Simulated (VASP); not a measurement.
# MgI2 (P-3m1) in VASP: single point with PBE+D3(BJ)

Aim: the single point of MgI2 with PBE+D3(BJ).

Everything below comes from runs of VASP 6.6.1. Logs are shortened: lines on timing, memory, paths and dates and some standing lists are left out, and cuts for length are marked.

### 1 The cell of the first run

It takes space group P-3m1 (No. 164, trigonal). The conventional cell has a = 4.125 Å, b = 4.125 Å, c = 6.833 Å, α = 90.00°, β = 90.00°, γ = 120.00°. Mg (site symmetry -3m) has 6 I at 2.91 Å within 3.8 Å. Within 3.8 Å of I (site symmetry 3m) lie 3 Mg at 2.91 Å.

### 2 Single point, PBE+D3(BJ)

File INCAR:

```
PREC = Accurate ; ENCUT = 600
EDIFF = 1E-6 ; ISMEAR = 0
SIGMA = 0.02 ; LREAL = False
LASPH = True ; NELM = 120
ALGO = Normal ; ISIF = 2
LWAVE = False ; LCHARG = False
GGA = PE ; IVDW = 12
NBANDS = 15 ; GGA_COMPAT = False
```

File KPOINTS:

```
regular mesh
0
Gamma
  6 6 4
```

File POSCAR:

```
MgI2
1.0
    4.1248961161      0.0000000000      0.0000000000
   -2.0624480581      3.5722648245      0.0000000000
    0.0000000000      0.0000000000      6.8328842430
Mg I
1 2
Direct
    0.0000000000      0.0000000000      0.0000000000
    0.3333333333      0.6666666667      0.7545612955
    0.6666666667      0.3333333333      0.2454387045
```

Potentials or basis: VASP PAW PBE potentials, release 64 (Mg, I).

Started as:

```bash
$ cat potpaw_PBE.64/Mg/POTCAR potpaw_PBE.64/I/POTCAR > POTCAR
$ mpirun -np 1 vasp_std > vasp.out
```

OUTCAR:

```text
PREC = Accurate
   ENCUT = 600
   EDIFF = 1E-6
   ISMEAR = 0
   LREAL = False
   LASPH = True
   NELM = 120
   ISIF = 2
   GGA = PE
   IVDW = 12
 IVDW          = 12

 ion  position               nearest neighbor table
   1  0.000  0.000  0.000-   2 2.91   3 2.91   3 2.91   2 2.91   3 2.91   2 2.91
   2  0.333  0.667  0.755-   1 2.91   1 2.91   1 2.91
   3  0.667  0.333  0.245-   1 2.91   1 2.91   1 2.91

  LATTYP: Found a hexagonal cell.
 ALAT       =     4.1248961161
 C/A-ratio  =     1.6564985034

  Lattice vectors:

 A1 = (   4.1248961161,   0.0000000000,   0.0000000000)
 A2 = (  -2.0624480581,   3.5722648245,   0.0000000000)
 A3 = (   0.0000000000,   0.0000000000,   6.8328842430)

Analysis of symmetry for initial positions (statically):
=====================================================================
 Subroutine PRICEL returns:
 Original cell was already a primitive cell.

 Routine SETGRP: Setting up the symmetry group for a
 hexagonal supercell.

 Subroutine GETGRP returns: Found 12 space group operations
 (whereof 12 operations were pure point group operations)
 out of a pool of 24 trial point group operations.

The static configuration has the point symmetry D_3d.

Analysis of symmetry for dynamics (positions and initial velocities):
=====================================================================
 Subroutine PRICEL returns:
 Original cell was already a primitive cell.

 Routine SETGRP: Setting up the symmetry group for a
 hexagonal supercell.

 Subroutine GETGRP returns: Found 12 space group operations
 (whereof 12 operations were pure point group operations)
 out of a pool of 24 trial point group operations.

The dynamic configuration has the point symmetry D_3d.

 Subroutine INISYM returns: Found 12 space group operations
 (whereof 12 operations are pure point group operations),
 and found     1 'primitive' translations

----------------------------------------------------------------------------------------

                                     Primitive cell

  volume of cell :     100.6841

  direct lattice vectors                    reciprocal lattice vectors
     4.124896116  0.000000000  0.000000000     0.242430348  0.139967227  0.000000000
    -2.062448058  3.572264824  0.000000000     0.000000000  0.279934453  0.000000000
     0.000000000  0.000000000  6.832884243     0.000000000  0.000000000  0.146351082

  length of vectors
     4.124896116  4.124896116  6.832884243     0.279934453  0.279934453  0.146351082

  position of ions in fractional coordinates (direct lattice)
     0.000000000  0.000000000  0.000000000
     0.333333333  0.666666667  0.754561295
     0.666666667  0.333333333  0.245438705

  ion indices of the primitive-cell ions
   primitive index   ion index
                 1           1
                 2           2
                 3           3

----------------------------------------------------------------------------------------

 KPOINTS: regular mesh

Automatic generation of k-mesh.
 Grid dimensions read from file:
 generate k-points for:    6    6    4

 Generating k-lattice:

  Cartesian coordinates                     Fractional coordinates (reciprocal lattice)
     0.040405058  0.023327871  0.000000000     0.166666667  0.000000000  0.000000000
     0.000000000  0.046655742  0.000000000     0.000000000  0.166666667  0.000000000
     0.000000000  0.000000000  0.036587770     0.000000000  0.000000000  0.250000000

  Length of vectors
     0.046655742  0.046655742  0.036587770

  Shift w.r.t. Gamma in fractional coordinates (k-lattice)
     0.000000000  0.000000000  0.000000000

 Subroutine IBZKPT returns following result:
 ===========================================

 Found     24 irreducible k-points:

 Following reciprocal coordinates:
            Coordinates               Weight
  0.000000  0.000000  0.000000      1.000000
  0.166667  0.000000  0.000000      6.000000
  0.333333  0.000000  0.000000      6.000000
  0.500000  0.000000  0.000000      3.000000
  0.166667  0.166667  0.000000      6.000000
  0.333333  0.166667  0.000000     12.000000
[... 16 lines left out ...]
  0.333333  0.166667  0.500000     12.000000
  0.333333  0.333333  0.500000      2.000000
   k-points           NKPTS =     24   k-points in BZ     NKDIM =     24   number of bands    NBANDS=     15
   number of dos      NEDOS =    301   number of ions     NIONS =      3
   total plane-waves  NPLWV =  72576
   dimension x,y,z NGX =    36 NGY =   36 NGZ =   56
   dimension x,y,z NGXF=    72 NGYF=   72 NGZF=  112
   ions per type =               1   2
   NGX,Y,Z   is equivalent  to a cutoff of  14.51, 14.51, 13.62 a.u.
   NGXF,Y,Z  is equivalent  to a cutoff of  29.02, 29.02, 27.25 a.u.
 SYSTEM =  unknown system
   PREC   = accura    normal or accurate (medium, high low for compatibility)
   ISTART =      0    job   : 0-new  1-cont  2-samecut
   ICHARG =      2    charge: 1-file 2-atom 10-const
   ISPIN  =      1    spin polarized calculation?
   LNONCOLLINEAR =      F non collinear calculations
   LSORBIT =      F    spin-orbit coupling
   LASPH  =      T    aspherical Exc in radial PAW
   ENCUT  =  600.0 eV  44.10 Ry    6.64 a.u.   8.24  8.24 13.65*2*pi/ulx,y,z
   NELM   =    120;   NELMIN=  2; NELMDL= -5     # of ELM steps
   EDIFF  = 0.1E-05   stopping-criterion for ELM
   LREAL  =      F    real-space projection
   EDIFFG = 0.1E-04   stopping-criterion for IOM
   NSW    =      0    number of steps for IOM
   IBRION =     -1    ionic relax: 0-MD 1-quasi-New 2-CG
   NFREE  =      0    steps in history (QN), initial steepest desc. (CG)
   ISIF   =      2    stress and relaxation
   ISYM   =      2    0-nonsym 1-usesym 2-fastsym
   POTIM  = 0.5000    time-step for ionic-motion
   TEBEG  =    0.0;   TEEND  =   0.0 temperature during run
   PSTRESS=    0.0 pullay stress
   NELECT =      16.0000    total number of electrons
   NUPDOWN=      -1.0000    fix difference up-down
   EMIN   =  10.00;   EMAX   =-10.00  energy-range for DOS
   EFERMI =   0.00;   METHOD = LEGACY
   ISMEAR =     0;   SIGMA  =   0.02  broadening in eV -4-tet -1-fermi 0-gaus
   EFERMI_NEDOS =   21; number of points for ismear=-14 and -15
   IALGO  =     38    algorithm
   IMIX   =      4    mixing-type and parameters
     AMIX     =   0.40;   BMIX     =  1.00
     AMIX_MAG =   1.60;   BMIX_MAG =  1.00
  volume/ion in A,a.u.               =      33.56       226.48
  Fermi-wavevector in a.u.,A,eV,Ry     =   0.886736  1.675689 10.698283  0.786302
  Thomas-Fermi vector in A             =   2.007942
   LORBIT       =      0    0 simple, 1 ext, 2 COOP (PROOUT), +10 PAW based schemes
   GGA     = PE    functional components
   LHFCALC =     F    Hartree Fock is set to
   AEXX    =    0.0000 exact exchange contribution
   IVDW    =    12    specifies the selected vdW correction
   LEPSILON=     F    determine dielectric tensor
   LRPA    =     F    only Hartree local field effects (RPA)
 non-spin polarized calculation
 Gauss-broadening in eV      SIGMA  =   0.02
  energy-cutoff  :      600.00
  volume of cell :      100.68
 maximum number of plane-waves:      3386
 NGX is ok and might be reduce to    36

 number of electron      16.0000000 magnetization

 Free energy of the ion-electron system (eV)
  ---------------------------------------------------
  ext. energy  EPLUGINS =         0.00000000
  ---------------------------------------------------
  free energy    TOTEN  =        -7.68035136 eV

  energy without entropy =       -7.68035136  energy(sigma->0) =       -7.68035136

 E-fermi :   2.6136     XC(G=0):  -8.3013

 val. band max:        2.4847672127   @ k =   0.0000   0.0000   0.0000
 cond. band min:       6.0059870435   @ k =   0.5000   0.0000   0.2500
 fundamental gap:      3.5212198307
 Fermi energy:         2.6136216485

 k-point     1 :       0.0000    0.0000    0.0000
  band No.  band energies     occupation
      1      -9.6500      2.00000
      2      -8.9204      2.00000
      3      -1.1547      2.00000
      4       2.0511      2.00000
      5       2.0511      2.00000
      6       2.4396      2.00000
      7       2.4396      2.00000
      8       2.4848      2.00000
      9       6.2305      0.00000
     10       7.2888      0.00000
     11       9.2318      0.00000
     12       9.2318      0.00000
     13       9.9259      0.00000
     14      10.6643      0.00000
     15      10.6643      0.00000

 k-point     2 :       0.1667    0.0000    0.0000
  band No.  band energies     occupation
      1      -9.5031      2.00000
      2      -8.8442      2.00000
      3      -0.9500      2.00000
      4       1.0334      2.00000
      5       1.5498      2.00000
      6       1.7338      2.00000
      7       2.3774      2.00000
      8       2.3799      2.00000
      9       7.1105      0.00000
     10       7.9142      0.00000
     11       8.7205      0.00000
     12       9.5866      0.00000
     13       9.6734      0.00000
     14      10.4747      0.00000
     15      11.0541      0.00000

 k-point     3 :       0.3333    0.0000    0.0000
  band No.  band energies     occupation
      1      -9.1518      2.00000
      2      -8.7094      2.00000
      3      -0.7308      2.00000
      4      -0.1650      2.00000
      5       0.4557      2.00000
      6       1.2826      2.00000
      7       1.9810      2.00000
      8       2.1536      2.00000
      9       6.5623      0.00000
     10       7.9534      0.00000
     11       8.3455      0.00000
     12       9.5648      0.00000
     13      10.0637      0.00000
     14      11.2830      0.00000
     15      11.6371      0.00000
[... 343 lines left out ...]
 k-point    23 :       0.3333    0.1667    0.5000
  band No.  band energies     occupation
      1      -8.8502      2.00000
      2      -8.7466      2.00000
      3      -0.9980      2.00000
      4      -0.5463      2.00000
      5       0.5270      2.00000
      6       0.8914      2.00000
      7       1.7619      2.00000
      8       1.8759      2.00000
      9       6.7746      0.00000
     10       8.0221      0.00000
     11       8.6966      0.00000
     12       9.3782      0.00000
     13       9.6126      0.00000
     14      10.7265      0.00000
     15      11.7796      0.00000

 k-point    24 :       0.3333    0.3333    0.5000
  band No.  band energies     occupation
      1      -8.7260      2.00000
      2      -8.7260      2.00000
      3      -0.7106      2.00000
      4      -0.3430      2.00000
      5      -0.3430      2.00000
      6       0.1979      2.00000
      7       1.9211      2.00000
      8       1.9211      2.00000
      9       7.3068      0.00000
     10       8.1821      0.00000
     11       8.1821      0.00000
     12       9.7579      0.00000
     13      10.8759      0.00000
     14      11.1448      0.00000
     15      11.3677      0.00000

------------------------ aborting loop because EDIFF is reached ----------------------------------------

 Edisp (eV)   -0.94581

 E8    (eV) :    -0.4233

  FORCE on cell =-STRESS in cart. coord.  units (eV):
  Direction    XX          YY          ZZ          XY          YZ          ZX
  --------------------------------------------------------------------------------------
  -------------------------------------------------------------------------------------
  Total      -0.03792    -0.03792    -0.04130     0.00000     0.00000     0.00000
  in kB      -0.60341    -0.60341    -0.65728     0.00000     0.00000     0.00000
  external pressure =       -0.62 kB  Pullay stress =        0.00 kB

 VOLUME and BASIS-vectors are now :
 -----------------------------------------------------------------------------
  energy-cutoff  :      600.00
  volume of cell :      100.68
      direct lattice vectors                 reciprocal lattice vectors
     4.124896116  0.000000000  0.000000000     0.242430348  0.139967227  0.000000000
    -2.062448058  3.572264824  0.000000000     0.000000000  0.279934453  0.000000000
     0.000000000  0.000000000  6.832884243     0.000000000  0.000000000  0.146351082

 POSITION                                       TOTAL-FORCE (eV/Angst)
 -----------------------------------------------------------------------------------
      0.00000      0.00000      0.00000        -0.000000      0.000000      0.000000
     -0.00000      2.38151      5.15583        -0.000000      0.000000      0.010040
      2.06245      1.19075      1.67705         0.000000     -0.000000     -0.010040
 -----------------------------------------------------------------------------------
    total drift:                               -0.000000      0.000000      0.000000

  FREE ENERGIE OF THE ION-ELECTRON SYSTEM (eV)
  ---------------------------------------------------
  free  energy   TOTEN  =        -8.6261599373 eV

  energy  without entropy=       -8.6261599373  energy(sigma->0) =       -8.62615994
```

Wall time 58 s (1 thread of Intel Xeon 8481C, shared host); peak memory 0.27 GiB.

Results:

```
Free energy                : -8.6262 eV
Pressure                   : -0.1 GPa
Largest force              : 0.010 eV/Å
Band gap on the k mesh     : 3.52 eV (least direct gap 3.75 eV)
Dispersion energy per atom : -0.315 eV
```

Forces on the atoms (eV/Å):
```
Mg   0.000  0.000  0.000
I    0.000  0.000  0.010
I    0.000  0.000 -0.010
```

Levels at points of the mesh, in eV from the valence-band top:
```
           k point  band 4  band 5  band 6  band 7  band 8  band 9  band 10  band 11  band 12  band 13
(0.00, 0.00, 0.00)   -0.43   -0.43   -0.05   -0.05    0.00    3.75     4.80     6.75     6.75     7.44
(0.50, 0.00, 0.00)   -2.86   -1.95   -1.39   -0.96   -0.45    3.65     5.32     5.44     6.92     7.96
(0.00, 0.00, 0.50)   -1.55   -0.32   -0.32   -0.16   -0.16    4.74     4.90     6.55     6.55     7.82
(0.50, 0.00, 0.50)   -3.28   -1.20   -1.15   -0.84   -0.72    3.54     5.17     5.63     6.01     7.75
```

Caveat: spin-orbit coupling is left out, which moves the levels of the heavy elements. A k mesh can miss the band edges.
